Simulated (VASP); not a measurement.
# MoS2 (P-3m1) in VASP: relaxation of shape and atoms at fixed volume with PBE

Aim: the relaxation of shape and atoms at fixed volume of MoS2 with PBE.

All numbers are computed with VASP 6.6.1; they aren't measurements. Logs are shortened: lines on timing, memory, paths and dates and some standing lists are left out, and cuts for length are marked.

### Step 1. The cell of the first run

It takes space group P-3m1 (No. 164, trigonal). Conventional cell: a = 3.172 Å, b = 3.172 Å, c = 6.726 Å, α = 90.00°, β = 90.00°, γ = 120.00°. Mo (site symmetry -3m) has 6 S at 2.41 Å and 6 Mo at 3.17 Å within 3.2 Å. Within 3.2 Å of S (site symmetry 3m) lie 3 Mo at 2.41 Å and 6 S at 3.17 Å.

### Step 2. Relaxation of shape and atoms at fixed volume, PBE, collinear spin (19.54 Å³/atom)

File INCAR:

```
PREC = Accurate ; ENCUT = 600
EDIFF = 1E-6 ; ISMEAR = 0
SIGMA = 0.05 ; LREAL = False
LASPH = True ; NELM = 150
ALGO = Fast ; ISIF = 4
LWAVE = False ; LCHARG = False
ISPIN = 2 ; MAGMOM = 0.05 0 0
LORBIT = 11 ; LMAXMIX = 4
GGA = PE ; IBRION = 2
NSW = 60 ; EDIFFG = -0.01
```

File KPOINTS:

```
Automatic mesh
0
Gamma
  12 12 6
```

File POSCAR:

```
MoS2
1.0
    3.1719782971      0.0000000000      0.0000000000
   -1.5859891485      2.7470137855      0.0000000000
    0.0000000000      0.0000000000      6.7262049084
Mo S
1 2
Direct
    0.0000000000      0.0000000000      0.0000000000
    0.3333333333      0.6666666667      0.2338421089
    0.6666666667      0.3333333333      0.7661578911
```

Potentials or basis: VASP PAW PBE potentials, release 64 (Mo_sv, S).

Launch:

```
> cat potpaw_PBE.64/Mo_sv/POTCAR potpaw_PBE.64/S/POTCAR > POTCAR
> mpirun -np 1 vasp_std > vasp.out
```

OUTCAR:

```text
PREC = Accurate
   ENCUT = 600
   EDIFF = 1E-6
   ISMEAR = 0
   LREAL = False
   LASPH = True
   NELM = 150
   ISIF = 4
   ISPIN = 2
   LORBIT = 11
   GGA = PE
   IBRION = 2
   NSW = 60
   EDIFFG = -0.01

 ion  position               nearest neighbor table
   1  0.000  0.000  0.000-   2 2.41   3 2.41   2 2.41   3 2.41   3 2.41   2 2.41
   2  0.333  0.667  0.234-   1 2.41   1 2.41   1 2.41
   3  0.667  0.333  0.766-   1 2.41   1 2.41   1 2.41

  LATTYP: Found a hexagonal cell.
 ALAT       =     3.1719782971
 C/A-ratio  =     2.1205078593

  Lattice vectors:

 A1 = (   3.1719782971,   0.0000000000,   0.0000000000)
 A2 = (  -1.5859891485,   2.7470137855,   0.0000000000)
 A3 = (   0.0000000000,   0.0000000000,   6.7262049084)

Analysis of symmetry for initial positions (statically):
=====================================================================
 Subroutine PRICEL returns:
 Original cell was already a primitive cell.

 Routine SETGRP: Setting up the symmetry group for a
 hexagonal supercell.

 Subroutine GETGRP returns: Found 12 space group operations
 (whereof 12 operations were pure point group operations)
 out of a pool of 24 trial point group operations.

The static configuration has the point symmetry D_3d.

Analysis of symmetry for dynamics (positions and initial velocities):
=====================================================================
 Subroutine PRICEL returns:
 Original cell was already a primitive cell.

 Routine SETGRP: Setting up the symmetry group for a
 hexagonal supercell.

 Subroutine GETGRP returns: Found 12 space group operations
 (whereof 12 operations were pure point group operations)
 out of a pool of 24 trial point group operations.

The dynamic configuration has the point symmetry D_3d.

Analysis of structural, dynamic, and magnetic symmetry:
=====================================================================
 Subroutine PRICEL returns:
 Original cell was already a primitive cell.

 Routine SETGRP: Setting up the symmetry group for a
 hexagonal supercell.

 Subroutine GETGRP returns: Found 12 space group operations
 (whereof 12 operations were pure point group operations)
 out of a pool of 24 trial point group operations.

The overall configuration has the point symmetry D_3d.

 Subroutine INISYM returns: Found 12 space group operations
 (whereof 12 operations are pure point group operations),
 and found     1 'primitive' translations

----------------------------------------------------------------------------------------

                                     Primitive cell

  volume of cell :      58.6086

  direct lattice vectors                    reciprocal lattice vectors
     3.171978297  0.000000000  0.000000000     0.315260669  0.182015832  0.000000000
    -1.585989148  2.747013786  0.000000000     0.000000000  0.364031664  0.000000000
     0.000000000  0.000000000  6.726204908     0.000000000  0.000000000  0.148672247

  length of vectors
     3.171978297  3.171978297  6.726204908     0.364031664  0.364031664  0.148672247

  position of ions in fractional coordinates (direct lattice)
     0.000000000  0.000000000  0.000000000
     0.333333333  0.666666667  0.233842109
     0.666666667  0.333333333  0.766157891

  ion indices of the primitive-cell ions
   primitive index   ion index
                 1           1
                 2           2
                 3           3

----------------------------------------------------------------------------------------

 KPOINTS: Automatic mesh

Automatic generation of k-mesh.
 Grid dimensions read from file:
 generate k-points for:   12   12    6

 Generating k-lattice:

  Cartesian coordinates                     Fractional coordinates (reciprocal lattice)
     0.026271722  0.015167986  0.000000000     0.083333333 -0.000000000  0.000000000
     0.000000000  0.030335972  0.000000000     0.000000000  0.083333333  0.000000000
     0.000000000  0.000000000  0.024778708     0.000000000  0.000000000  0.166666667

  Length of vectors
     0.030335972  0.030335972  0.024778708

  Shift w.r.t. Gamma in fractional coordinates (k-lattice)
     0.000000000  0.000000000  0.000000000

 Subroutine IBZKPT returns following result:
 ===========================================

 Found    100 irreducible k-points:

 Following reciprocal coordinates:
            Coordinates               Weight
  0.000000  0.000000  0.000000      1.000000
  0.083333  0.000000  0.000000      6.000000
  0.166667  0.000000  0.000000      6.000000
  0.250000  0.000000  0.000000      6.000000
  0.333333  0.000000  0.000000      6.000000
  0.416667  0.000000  0.000000      6.000000
[... 16 lines left out ...]
  0.166667  0.000000  0.166667      6.000000
  0.000000  0.166667  0.166667      6.000000
 [... further k-points ...]
   k-points           NKPTS =    100   k-points in BZ     NKDIM =    100   number of bands    NBANDS=     17
   number of dos      NEDOS =    301   number of ions     NIONS =      3
   total plane-waves  NPLWV =  42336
   dimension x,y,z NGX =    28 NGY =   28 NGZ =   54
   dimension x,y,z NGXF=    56 NGYF=   56 NGZF=  108
   ions per type =               1   2
   NGX,Y,Z   is equivalent  to a cutoff of  14.68, 14.68, 13.35 a.u.
   NGXF,Y,Z  is equivalent  to a cutoff of  29.35, 29.35, 26.69 a.u.
 SYSTEM =  unknown system
   PREC   = accura    normal or accurate (medium, high low for compatibility)
   ISTART =      0    job   : 0-new  1-cont  2-samecut
   ICHARG =      2    charge: 1-file 2-atom 10-const
   ISPIN  =      2    spin polarized calculation?
   LNONCOLLINEAR =      F non collinear calculations
   LSORBIT =      F    spin-orbit coupling
   LASPH  =      T    aspherical Exc in radial PAW
   ENCUT  =  600.0 eV  44.10 Ry    6.64 a.u.   6.34  6.34 13.43*2*pi/ulx,y,z
   NELM   =    150;   NELMIN=  2; NELMDL= -5     # of ELM steps
   EDIFF  = 0.1E-05   stopping-criterion for ELM
   LREAL  =      F    real-space projection
   EDIFFG = -.1E-01   stopping-criterion for IOM
   NSW    =     60    number of steps for IOM
   IBRION =      2    ionic relax: 0-MD 1-quasi-New 2-CG
   NFREE  =      1    steps in history (QN), initial steepest desc. (CG)
   ISIF   =      4    stress and relaxation
   ISYM   =      2    0-nonsym 1-usesym 2-fastsym
   POTIM  = 0.5000    time-step for ionic-motion
   TEBEG  =    0.0;   TEEND  =   0.0 temperature during run
   PSTRESS=    0.0 pullay stress
   NELECT =      26.0000    total number of electrons
   NUPDOWN=      -1.0000    fix difference up-down
   EMIN   =  10.00;   EMAX   =-10.00  energy-range for DOS
   EFERMI =   0.00;   METHOD = LEGACY
   ISMEAR =     0;   SIGMA  =   0.05  broadening in eV -4-tet -1-fermi 0-gaus
   EFERMI_NEDOS =   21; number of points for ismear=-14 and -15
   IALGO  =     68    algorithm
   IMIX   =      4    mixing-type and parameters
     AMIX     =   0.40;   BMIX     =  1.00
     AMIX_MAG =   1.60;   BMIX_MAG =  1.00
  volume/ion in A,a.u.               =      19.54       131.84
  Fermi-wavevector in a.u.,A,eV,Ry     =   1.248568  2.359452 21.210425  1.558922
  Thomas-Fermi vector in A             =   2.382649
   LORBIT       =     11    0 simple, 1 ext, 2 COOP (PROOUT), +10 PAW based schemes
   GGA     = PE    functional components
   LHFCALC =     F    Hartree Fock is set to
   AEXX    =    0.0000 exact exchange contribution
   IVDW    =     0    specifies the selected vdW correction
   LEPSILON=     F    determine dielectric tensor
   LRPA    =     F    only Hartree local field effects (RPA)
 conjugate gradient relaxation of ions
 spin polarized calculation
 RMM-DIIS sequential band-by-band and
 Gauss-broadening in eV      SIGMA  =   0.05
  energy-cutoff  :      600.00
  volume of cell :       58.61
 maximum number of plane-waves:      1983
 NGX is ok and might be reduce to    28

--------------------------------------- Ionic step        1  -------------------------------------------

 number of electron      26.0000001 magnetization      -0.0000030

 number of electron      26.0000001 magnetization       0.0000111

 Free energy of the ion-electron system (eV)
  ---------------------------------------------------
  ext. energy  EPLUGINS =         0.00000000
  ---------------------------------------------------
  free energy    TOTEN  =       -21.00917350 eV

  energy without entropy =      -21.00716496  energy(sigma->0) =      -21.00816923

------------------------ aborting loop because EDIFF is reached ----------------------------------------

  FORCE on cell =-STRESS in cart. coord.  units (eV):
  Direction    XX          YY          ZZ          XY          YZ          ZX
  --------------------------------------------------------------------------------------
  -------------------------------------------------------------------------------------
  Total        0.8723841      0.8723841      1.0164061      0.0000000      0.0000000     -0.0000000
  in kB       23.8482874     23.8482874     27.7854033      0.0000000      0.0000000     -0.0000000
  external PRESSURE =      25.1606593 kB  Pullay stress =       0.0000000 kB
[... 295 lines left out ...]
--------------------------------------- Ionic step        9  -------------------------------------------

 number of electron      25.9999998 magnetization      -0.0000000

 number of electron      25.9999998 magnetization       0.0000000

 Free energy of the ion-electron system (eV)
  ---------------------------------------------------
  ext. energy  EPLUGINS =         0.00000000
  ---------------------------------------------------
  free energy    TOTEN  =       -21.01783310 eV

  energy without entropy =      -21.01599824  energy(sigma->0) =      -21.01691567

 E-fermi :   6.6053     XC(G=0): -10.2361

 val. band max:        6.5952326296   @ k =   0.0000   0.0833   0.1667
 cond. band min:       6.6214789354   @ k =   0.0833   0.0000   0.1667
 fundamental gap:      0.0262463058
 Fermi energy:         6.6052586259

 spin component 1

 k-point     1 :       0.0000    0.0000    0.0000
  band No.  band energies     occupation
      1     -55.1978      1.00000
      2     -29.2410      1.00000
      3     -29.1760      1.00000
      4     -29.1760      1.00000
      5      -8.2404      1.00000
      6      -6.9647      1.00000
[... 9 lines left out ...]
     16       9.7417      0.00000
     17       9.7417      0.00000
[... 445 lines left out ...]
      3     -29.2232      1.00000
      4     -29.1967      1.00000
      5      -7.8064      1.00000
      6      -6.8759      1.00000
[... 9 lines left out ...]
     16       9.0679      0.00000
     17       9.6114      0.00000

 [... further k-points ...]

 spin component 2

 k-point     1 :       0.0000    0.0000    0.0000
  band No.  band energies     occupation
      1     -55.1978      1.00000
      2     -29.2410      1.00000
      3     -29.1760      1.00000
      4     -29.1760      1.00000
      5      -8.2404      1.00000
      6      -6.9647      1.00000
[... 9 lines left out ...]
     16       9.7417      0.00000
     17       9.7417      0.00000
[... 490 lines left out ...]
  FREE ENERGIE OF THE ION-ELECTRON SYSTEM (eV)
  ---------------------------------------------------
  free  energy   TOTEN  =       -21.0178331011 eV

  energy  without entropy=      -21.0159982352  energy(sigma->0) =      -21.01691567

 reached required accuracy - stopping structural energy minimisation

 total charge

# of ion       s       p       d       tot
------------------------------------------
    1        2.288   6.210   3.882  12.380
    2        1.367   2.317   0.000   3.683
    3        1.367   2.317   0.000   3.683
--------------------------------------------------
tot          5.021  10.844   3.882  19.747

 magnetization (x)

# of ion       s       p       d       tot
------------------------------------------
    1       -0.000   0.000   0.000   0.000
    2        0.000  -0.000   0.000  -0.000
    3        0.000  -0.000   0.000  -0.000
--------------------------------------------------
tot          0.000  -0.000   0.000   0.000
```

Wall time 21 min (1 thread of Oxide Virtual Turin-like, shared host); peak memory 0.34 GiB.

Results:

```
Free energy                                           : -21.0178 eV
Energy gained by relaxing                             : 2.9 meV/atom
Ionic steps                                           : 9
Pressure after relaxing                               : 0.1 GPa
Band gap on the k mesh                                : zero (filled and empty bands overlap)
Net moment                                            : 0.00 μB per cell
Valence electrons inside the program's atomic spheres : Mo 12.38; S 3.68
```

Forces on the atoms (eV/Å):
```
Mo   0.000  0.000  0.000
S    0.000  0.000  0.003
S    0.000  0.000 -0.003
```

The path:
| step | energy change (eV) | largest force (eV/Å) | pressure (GPa) | volume (Å³) |
| --- | --- | --- | --- | --- |
| 1 | 0.0000 | 0.3195 | 2.52 | 58.61 |
| 2 | -0.0059 | 0.0644 | 1.10 | 58.61 |
| 3 | -0.0060 | 0.0202 | 0.85 | 58.61 |
| 4 | -0.0071 | 0.0199 | 0.68 | 58.61 |
| 5 | -0.0087 | 0.0125 | 0.17 | 58.61 |
| 6 | -0.0087 | 0.0126 | 0.16 | 58.61 |
| 7 | -0.0087 | 0.0130 | 0.14 | 58.61 |
| 8 | -0.0087 | 0.0127 | 0.03 | 58.61 |
| 9 | -0.0087 | 0.0028 | 0.08 | 58.61 |

Final structure:
```yaml
crystal:
  lattice:
    - [3.19282, 0.00000, 0.00000]
    - [-1.59641, 2.76506, 0.00000]
    - [0.00000, 0.00000, 6.63867]
  atoms:
    - { symbol: Mo, position: [0.00000, 0.00000, 0.00000] }
    - { symbol: S, position: [0.33333, 0.66667, 0.23841] }
    - { symbol: S, position: [0.66667, 0.33333, 0.76159] }
```

Levels at points of the mesh, in eV from the Fermi level:
Spin up:
```
           k point  band 11  band 12  band 13  band 14  band 15  band 16
(0.00, 0.00, 0.00)    -1.25    -0.90    -0.90    -0.22    -0.22     3.14
(0.50, 0.00, 0.00)    -3.10    -1.94    -1.65     1.07     1.75     3.46
(0.00, 0.00, 0.50)    -0.90    -0.90    -0.44    -0.26    -0.26     3.22
(0.50, 0.00, 0.50)    -2.57    -2.21    -1.56     1.07     1.79     3.26
```
Spin down:
| k point | band 9 | band 10 | band 11 | band 12 | band 13 | band 14 | band 15 | band 16 | band 17 |
| --- | --- | --- | --- | --- | --- | --- | --- | --- | --- |
| (0.00, 0.00, 0.00) | -3.84 | -2.24 | -1.25 | -0.90 | -0.90 | -0.22 | -0.22 | 3.14 | 3.14 |
| (0.50, 0.00, 0.00) | -4.82 | -4.00 | -3.10 | -1.94 | -1.65 | 1.07 | 1.75 | 3.46 | 3.87 |
| (0.00, 0.00, 0.50) | -3.83 | -3.56 | -0.90 | -0.90 | -0.44 | -0.26 | -0.26 | 3.22 | 3.22 |
| (0.50, 0.00, 0.50) | -4.84 | -4.03 | -2.57 | -2.21 | -1.56 | 1.07 | 1.79 | 3.26 | 4.58 |

Caveat: this functional lacks dispersion, which binds layers or chains, so the pressure and a relaxed spacing across them are unreliable.

The gap in the log of VASP goes by the Fermi energy; the results here count the filled bands.